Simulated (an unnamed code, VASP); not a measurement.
Two plane-wave programs on Bi4Te

```
CELL_PARAMETERS angstrom
5.88465 0.00000 0.00000
0.00000 5.88465 0.00000
0.00000 0.00000 5.88465
ATOMIC_POSITIONS crystal
Bi 0.30896 0.30896 0.30896
Bi 0.69104 0.69104 0.30896
Bi 0.30896 0.69104 0.69104
Bi 0.69104 0.30896 0.69104
Te 0.00000 0.00000 0.00000
```

Change from the starting cell: species swapped into the SnI4 type (P-43m, No. 215).

Alike in both runs: task relaxation of cell and atoms; functional PBE; k mesh 6 × 6 × 6; occupations gaussian, width 0.1 eV; no spin polarisation.

|  | VASP | unnamed code |
| --- | --- | --- |
| version | VASP 6.6.1 | unnamed code |
| potentials or method | VASP PAW PBE potentials, release 64 (Bi_d, Te) | scalar-relativistic, plane waves, PAW |
| plane-wave cutoff (eV) | 600 | 420 |
| valence electrons in the cell | 66 | 76 |

|  | VASP | unnamed code | unnamed code less VASP |
| --- | --- | --- | --- |
| gap on the k mesh at the Fermi level, each at its own relaxed structure (eV) | none | none | - |
| relaxed volume (Å³/atom) | 41.19 | 41.20 | +0.012 |
| relaxed length of the cell vector where the two differ most in proportion (Å) | 5.905 | 5.906 | +0.0006 |

A gap of «none» marks a metal or a gap that the smearing closes. VASP's potentials hold 66 valence electrons a cell and the unnamed code's 76, so a difference there can come from the potentials and not from the codes.

Spin-orbit coupling is off throughout.

Cost of the runs:

- unnamed code: 97 s of wall time on 1 thread of an Arm Neoverse V1, started by `dft run input.yaml --threads 1 --pin off --max-ram 2560MiB --backend cpu --events-out ev --progress --plain --runs-dir out`.

Each run was timed once on a host shared with other jobs, which can slow it. The unnamed code's time covers its whole relaxation, of 5 steps. The unnamed code was a development build.
